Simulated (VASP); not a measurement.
# AlAs (F-43m) in VASP: G0W0 quasiparticle levels with r2SCAN

Aim: the G0W0 quasiparticle levels of AlAs with r2SCAN.

Everything below comes from runs of VASP 6.6.1. Logs are shortened: lines on timing, memory, paths and dates and some standing lists are left out, and cuts for length are marked.

**1. The cell of the first run**

It takes space group F-43m (No. 216, cubic). Conventional cell: a = 5.678 Å, b = 5.678 Å, c = 5.678 Å, α = 90.00°, β = 90.00°, γ = 90.00°. Within 3.2 Å of Al (site symmetry -43m) lie 4 As at 2.46 Å. As (site symmetry -43m) has 4 Al at 2.46 Å within 3.2 Å.

**2. G0W0 quasiparticle levels, r2SCAN**

POSCAR

```
AlAs
1.0
    0.0000000000      2.8389251756      2.8389251756
    2.8389251756      0.0000000000      2.8389251756
    2.8389251756      2.8389251756      0.0000000000
Al As
1 1
Direct
    0.0000000000      0.0000000000      0.0000000000
    0.2500000000      0.2500000000      0.2500000000
```

INCAR.step1

```
SYSTEM = AlAs
PREC = Accurate
ENCUT = 500
EDIFF = 1E-8
ISMEAR = 0
SIGMA = 0.01
LREAL = .FALSE.
LASPH = .TRUE.
NELM = 100
ALGO = Normal
LWAVE = .TRUE.
LCHARG = .FALSE.
METAGGA = R2SCAN
LMIXTAU = .TRUE.
```

INCAR.step2

```
SYSTEM = AlAs
PREC = Accurate
ENCUT = 500
EDIFF = 1E-8
ISMEAR = 0
SIGMA = 0.01
LREAL = .FALSE.
LASPH = .TRUE.
NELM = 1
ALGO = Exact
LWAVE = .TRUE.
LCHARG = .FALSE.
METAGGA = R2SCAN
LMIXTAU = .TRUE.
NBANDS = 123
LOPTICS = .TRUE.
ISTART = 1
```

INCAR.step3

```
SYSTEM = AlAs
PREC = Accurate
ENCUT = 500
EDIFF = 1E-8
ISMEAR = 0
SIGMA = 0.01
LREAL = .FALSE.
LASPH = .TRUE.
ALGO = EVGW0
LWAVE = .FALSE.
LCHARG = .FALSE.
METAGGA = R2SCAN
LMIXTAU = .TRUE.
NELMGW = 1
NBANDS = 123
ENCUTGW = 60
NOMEGA = 48
PRECFOCK = Fast
ISTART = 1
NBANDSGW = 12
```

KPOINTS

```
regular mesh
0
G
  2 2 2
  0 0 0
```

Potentials or basis: VASP PAW PBE potentials, release 64 (Al_GW, As_GW).

Started as:

```bash
$ cat potpaw_PBE.64/Al_GW/POTCAR potpaw_PBE.64/As_GW/POTCAR > POTCAR
$ cp INCAR.step1 INCAR
$ mpirun -np 1 vasp_std > vasp.out
$ cp INCAR.step2 INCAR
$ mpirun -np 1 vasp_std > vasp.out
$ cp INCAR.step3 INCAR
$ mpirun -np 1 vasp_std > vasp.out
```

OUTCAR:

```text
SYSTEM = AlAs
   PREC = Accurate
   ENCUT = 500
   EDIFF = 1E-8
   ISMEAR = 0
   LREAL = .FALSE.
   LASPH = .TRUE.
   METAGGA = R2SCAN
   NELMGW = 1
   ENCUTGW = 60
   PRECFOCK = Fast
   ISTART = 1

 ion  position               nearest neighbor table
   1  0.000  0.000  0.000-   2 2.46   2 2.46   2 2.46   2 2.46
   2  0.250  0.250  0.250-   1 2.46   1 2.46   1 2.46   1 2.46

  LATTYP: Found a face centered cubic cell.
 ALAT       =     5.6778503512

  Lattice vectors:

 A1 = (   0.0000000000,   2.8389251756,   2.8389251756)
 A2 = (   2.8389251756,   0.0000000000,   2.8389251756)
 A3 = (   2.8389251756,   2.8389251756,   0.0000000000)

Analysis of symmetry for initial positions (statically):
=====================================================================
 Subroutine PRICEL returns:
 Original cell was already a primitive cell.

 Routine SETGRP: Setting up the symmetry group for a
 face centered cubic supercell.

 Subroutine GETGRP returns: Found 24 space group operations
 (whereof 24 operations were pure point group operations)
 out of a pool of 48 trial point group operations.

The static configuration has the point symmetry T_d .

Analysis of symmetry for dynamics (positions and initial velocities):
=====================================================================
 Subroutine PRICEL returns:
 Original cell was already a primitive cell.

 Routine SETGRP: Setting up the symmetry group for a
 face centered cubic supercell.

 Subroutine GETGRP returns: Found 24 space group operations
 (whereof 24 operations were pure point group operations)
 out of a pool of 48 trial point group operations.

The dynamic configuration has the point symmetry T_d .

 Subroutine INISYM returns: Found 24 space group operations
 (whereof 24 operations are pure point group operations),
 and found     1 'primitive' translations

----------------------------------------------------------------------------------------

                                     Primitive cell

  volume of cell :      45.7606

  direct lattice vectors                    reciprocal lattice vectors
     0.000000000  2.838925176  2.838925176    -0.176122993  0.176122993  0.176122993
     2.838925176  0.000000000  2.838925176     0.176122993 -0.176122993  0.176122993
     2.838925176  2.838925176  0.000000000     0.176122993  0.176122993 -0.176122993

  length of vectors
     4.014846486  4.014846486  4.014846486     0.305053973  0.305053973  0.305053973

  position of ions in fractional coordinates (direct lattice)
     0.000000000  0.000000000  0.000000000
     0.250000000  0.250000000  0.250000000

  ion indices of the primitive-cell ions
   primitive index   ion index
                 1           1
                 2           2

----------------------------------------------------------------------------------------

 KPOINTS: regular mesh

Automatic generation of k-mesh.
 Grid dimensions read from file:
 generate k-points for:    2    2    2

 Generating k-lattice:

  Cartesian coordinates                     Fractional coordinates (reciprocal lattice)
    -0.088061497  0.088061497  0.088061497     0.500000000  0.000000000  0.000000000
     0.088061497 -0.088061497  0.088061497     0.000000000  0.500000000  0.000000000
     0.088061497  0.088061497 -0.088061497     0.000000000  0.000000000  0.500000000

  Length of vectors
     0.152526986  0.152526986  0.152526986

  Shift w.r.t. Gamma in fractional coordinates (k-lattice)
     0.000000000  0.000000000  0.000000000

 Subroutine IBZKPT returns following result:
 ===========================================

 Found      3 irreducible k-points:

 Following reciprocal coordinates:
            Coordinates               Weight
  0.000000  0.000000  0.000000      1.000000
  0.500000  0.000000  0.000000      4.000000
  0.500000  0.500000  0.000000      3.000000
   k-points           NKPTS =      3   k-points in BZ     NKDIM =      8   number of bands    NBANDS=    123
   number of dos      NEDOS =    301   number of ions     NIONS =      2
   total plane-waves  NPLWV =  27000
   dimension x,y,z NGX =    30 NGY =   30 NGZ =   30
   dimension x,y,z NGXF=    60 NGYF=   60 NGZF=   60
   ions per type =               1   1
   NGX,Y,Z   is equivalent  to a cutoff of  12.42, 12.42, 12.42 a.u.
   NGXF,Y,Z  is equivalent  to a cutoff of  24.84, 24.84, 24.84 a.u.
 SYSTEM =  AlAs
   PREC   = accura    normal or accurate (medium, high low for compatibility)
   ISTART =      1    job   : 0-new  1-cont  2-samecut
   ICHARG =      0    charge: 1-file 2-atom 10-const
   ISPIN  =      1    spin polarized calculation?
   LNONCOLLINEAR =      F non collinear calculations
   LSORBIT =      F    spin-orbit coupling
   LASPH  =      T    aspherical Exc in radial PAW
   ENCUT  =  500.0 eV  36.75 Ry    6.06 a.u.   7.32  7.32  7.32*2*pi/ulx,y,z
   NELM   =     60;   NELMIN=  2; NELMDL=  0     # of ELM steps
   EDIFF  = 0.1E-07   stopping-criterion for ELM
   LREAL  =      F    real-space projection
   EDIFFG = 0.1E-06   stopping-criterion for IOM
   NSW    =      0    number of steps for IOM
   IBRION =     -1    ionic relax: 0-MD 1-quasi-New 2-CG
   NFREE  =      0    steps in history (QN), initial steepest desc. (CG)
   ISIF   =      0    stress and relaxation
   ISYM   =      3    0-nonsym 1-usesym 2-fastsym
   POTIM  = 0.5000    time-step for ionic-motion
   TEBEG  =    0.0;   TEEND  =   0.0 temperature during run
   PSTRESS=    0.0 pullay stress
   NELECT =       8.0000    total number of electrons
   NUPDOWN=      -1.0000    fix difference up-down
   EMIN   =  10.00;   EMAX   =-10.00  energy-range for DOS
   EFERMI =   0.00;   METHOD = LEGACY
   ISMEAR =     0;   SIGMA  =   0.01  broadening in eV -4-tet -1-fermi 0-gaus
   EFERMI_NEDOS =   21; number of points for ismear=-14 and -15
   IALGO  =     38    algorithm
   IMIX   =      4    mixing-type and parameters
     AMIX     =   0.40;   BMIX     =  1.00
     AMIX_MAG =   1.60;   BMIX_MAG =  1.00
  volume/ion in A,a.u.               =      22.88       154.40
  Fermi-wavevector in a.u.,A,eV,Ry     =   0.915393  1.729842 11.400923  0.837944
  Thomas-Fermi vector in A             =   2.040129
   LORBIT       =      0    0 simple, 1 ext, 2 COOP (PROOUT), +10 PAW based schemes
   METAGGA = R2SCAN    functional components
   LHFCALC =     T    Hartree Fock is set to
   PRECFOCK=fast      Normal, Fast or Accurate (Low or Medium for compatibility)
   ENCUT4O =  -1.0   cutoff for four orbital integrals eV
   NKREDX  =     1    reduce k-point grid by
   NKREDY  =     1    reduce k-point grid by
   NKREDZ  =     1    reduce k-point grid by
   AEXX    =    1.0000 exact exchange contribution
   HFSCREEN=    0.0000 screening length (either q_TF or 0.3 A-1)
   HFSCREENC=   0.0000 screening length for correlation (either q_TF or 0.3 A-1)
   ENCUTFOCK=  -1.0 apply spherical cutoff to Coloumb kernel
   IVDW    =     0    specifies the selected vdW correction
   LEPSILON=     F    determine dielectric tensor
   LRPA    =     F    only Hartree local field effects (RPA)
   LRPAFORCE           =     F    calculate RPA forces
   ENCUTGW             =  60.0    cutoff for response function in eV
   ENCUTGWSOFT         =  48.0    soft cutoff for Coulomb kernel in GW response function in eV
   ENCUTLF             =  -1.0    cutoff for local field effects
   NELMGW              =     1    number of iterations in solving QP/BSE equation
   NELMHF              =     1    number of iterations in the inner HF iteration
   NKREDLFX            =     1    NKREDLFY  =   1   NKREDLFZ  =   1
 non-spin polarized calculation
 Gauss-broadening in eV      SIGMA  =   0.01
  energy-cutoff  :      500.00
  volume of cell :       45.76
 maximum number of plane-waves:      1211
 NGX is ok and might be reduce to    30
  NGX = 16; NGY = 16; NGZ = 16
   NGX = 15   NGY = 15   NGZ = 15
 maximum number of plane-waves:        59
 NGX is ok and might be reduce to    14

 QP shifts <psi_nk| G(iteration)W_0 |psi_nk>: iteration 1
 for sc-GW calculations column KS-energies equals QP-energies in previous step
 and V_xc(KS)=  KS-energies - (<T + V_ion + V_H > + <T+V_H+V_ion>^1  + <V_x>^1)

 k-point   1 :       0.0000    0.0000    0.0000
  band No.  KS-energies  QP-energies   sigma(KS)   V_xc(KS)     V^pw_x(r,r')   Z            occupation Imag(sigma)

      1      -8.7984      -8.7080     -11.4476     -11.5851     -17.7531       0.6575       2.0000       0.9326
      2       3.4268       3.2639     -11.8592     -11.6541     -14.4292       0.7947       2.0000       0.0927
      3       3.4268       3.2639     -11.8592     -11.6541     -14.4292       0.7947       2.0000       0.0927
      4       3.4268       3.2639     -11.8592     -11.6541     -14.4292       0.7947       2.0000       0.0927
      5       6.0286       6.2708      -9.0282      -9.3313      -4.3974       0.7992       0.0000      -0.1227
      6       7.9818       8.0109      -8.7023      -8.7396      -4.0351       0.7788       0.0000      -0.1170
      7       7.9818       8.0109      -8.7023      -8.7396      -4.0351       0.7788       0.0000      -0.1170
      8       7.9818       8.0109      -8.7023      -8.7396      -4.0351       0.7788       0.0000      -0.1170
      9      12.7822      12.1872      -7.4843      -6.7028      -1.9136       0.7614       0.0000      -0.3523
     10      12.7934      12.8553      -8.6271      -8.7052      -3.5767       0.7925       0.0000      -0.1777
     11      12.7934      12.8553      -8.6271      -8.7052      -3.5767       0.7925       0.0000      -0.1777
     12      15.4479      14.8183      -7.5907      -6.7588      -1.7875       0.7568       0.0000      -0.4953

 k-point   2 :       0.5000    0.0000    0.0000
  band No.  KS-energies  QP-energies   sigma(KS)   V_xc(KS)     V^pw_x(r,r')   Z            occupation Imag(sigma)

      1      -7.2906      -7.2480     -12.1677     -12.2271     -17.8758       0.7176       2.0000       0.8744
      2      -2.3149      -2.8307     -10.5293      -9.8697     -13.6094       0.7819       2.0000       0.2286
      3       2.5654       2.3463     -11.6242     -11.3451     -14.2308       0.7851       2.0000       0.1113
      4       2.5654       2.3463     -11.6242     -11.3451     -14.2308       0.7851       2.0000       0.1113
      5       5.9309       6.0219      -8.6705      -8.7873      -4.2051       0.7786       0.0000      -0.0989
      6       8.3750       8.3489      -8.3819      -8.3485      -3.6861       0.7821       0.0000      -0.1248
      7       8.3750       8.3489      -8.3819      -8.3485      -3.6861       0.7821       0.0000      -0.1248
      8      11.5723      11.0397      -7.4921      -6.7904      -2.1273       0.7590       0.0000      -0.3264
      9      15.2945      15.0514      -8.5868      -8.3220      -3.1710       0.9179       0.0000      -0.5673
     10      15.6293      15.3511      -8.5956      -8.2299      -2.8060       0.7607       0.0000      -0.5314
     11      15.6293      15.3511      -8.5956      -8.2299      -2.8060       0.7607       0.0000      -0.5314
     12      15.9855      15.9838      -8.9518      -8.9497      -3.4475       0.7663       0.0000      -0.3676

 k-point   3 :       0.5000    0.5000    0.0000
  band No.  KS-energies  QP-energies   sigma(KS)   V_xc(KS)     V^pw_x(r,r')   Z            occupation Imag(sigma)

      1      -6.6992      -6.6005     -12.3845     -12.5200     -17.9424       0.7280       2.0000       0.8700
      2      -2.1639      -2.6603     -10.7759     -10.1278     -13.9428       0.7659       2.0000       0.2113
      3       1.1612       0.8548     -11.1582     -10.7611     -13.8447       0.7719       2.0000       0.1350
      4       1.1612       0.8548     -11.1582     -10.7611     -13.8447       0.7719       2.0000       0.1350
      5       5.0462       4.8740      -7.6953      -7.4758      -3.3089       0.7845       0.0000      -0.0889
      6       5.9582       5.9286      -8.2485      -8.2110      -3.8898       0.7883       0.0000      -0.0837
      7      14.4624      14.3080      -9.1078      -8.9097      -3.2368       0.7793       0.0000      -0.5717
      8      14.4624      14.3080      -9.1078      -8.9097      -3.2368       0.7793       0.0000      -0.5717
      9      16.0227      16.0406      -9.3432      -9.3652      -3.8419       0.8110       0.0000      -0.5923
     10      16.4653      16.5616      -9.2576      -9.3789      -3.8690       0.7931       0.0000      -0.3207
     11      16.4653      16.5616      -9.2576      -9.3789      -3.8690       0.7931       0.0000      -0.3207
     12      17.1747      16.8762      -8.4382      -8.0648      -2.3455       0.7992       0.0000      -0.6864
```

Run time: 32 s. Hardware: 1 thread of Intel Xeon 6975P-C (Granite Rapids), shared host; peak memory 0.35 GiB.

Results:

```
Band gap on the k mesh, mean-field level : 1.62 eV, indirect (least direct gap 2.60 eV)
Quasiparticle gap                        : 1.61 eV
Least direct quasiparticle gap           : 3.01 eV
```

Caveat: the k points lie up to 0.96 Å⁻¹ apart; bands, screening cutoff and mesh are small and nothing is extrapolated, so the quasiparticle values aren't converged. A k mesh can miss the band edges.
